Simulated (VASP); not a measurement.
Write the native input for VASP 6.6.1 that does the following.

- Task: single point
- Functional: PBE
- Dispersion: D3(BJ)
- Potentials or basis: VASP PAW PBE potentials, release 64 (Hf_pv, O)
- Cutoff: 600 eV
- k mesh: 8 × 8 × 8
- Occupations: gaussian, width 0.02 eV
- Spin: no spin polarisation
- Dipole correction: no
- Further INCAR settings: ALGO = Normal; EDIFF = 1e-06; NBANDS = 18

The structure of HfO2 lies in POSCAR:

```
HfO2
1.0
    0.0000000000      2.5364422682      2.5364422682
    2.5364422682      0.0000000000      2.5364422682
    2.5364422682      2.5364422682      0.0000000000
Hf O
1 2
Direct
    0.0000000000      0.0000000000      0.0000000000
    0.2500000000      0.2500000000      0.2500000000
    0.7500000000      0.7500000000      0.7500000000
```

One way to write it, as run:

INCAR

```
SYSTEM = HfO2
  PREC = Accurate
  ENCUT = 600
  EDIFF = 1E-6
  ISMEAR = 0
  SIGMA = 0.02
  LREAL = .False.
  LASPH = .True.
  NELM = 120
  ALGO = Normal
  ISIF = 2
  LWAVE = .False.
  LCHARG = .False.
  GGA = PE
  IVDW = 12
  NBANDS = 18
  GGA_COMPAT = .False.
```

KPOINTS

```
Automatic mesh
0
Gamma
  8 8 8
  0 0 0
```

Potentials or basis: VASP PAW PBE potentials, release 64 (Hf_pv, O).

The run is started by

```sh
$ cat potpaw_PBE.64/Hf_pv/POTCAR potpaw_PBE.64/O/POTCAR > POTCAR
$ mpirun -np 1 vasp_std > vasp.out
```

It gave:

```yaml
Pressure: -4.0 GPa
Band_gap_on_the_k_mesh: 3.80 eV
Dispersion_energy_per_atom: -0.239 eV
```

Caveat: the cell stands under tension; spin-orbit coupling is left out, which moves the levels of the heavy elements.

Run time: 20 s on 1 thread of Intel Xeon 8481C, on a shared host, peak memory 0.19 GiB.
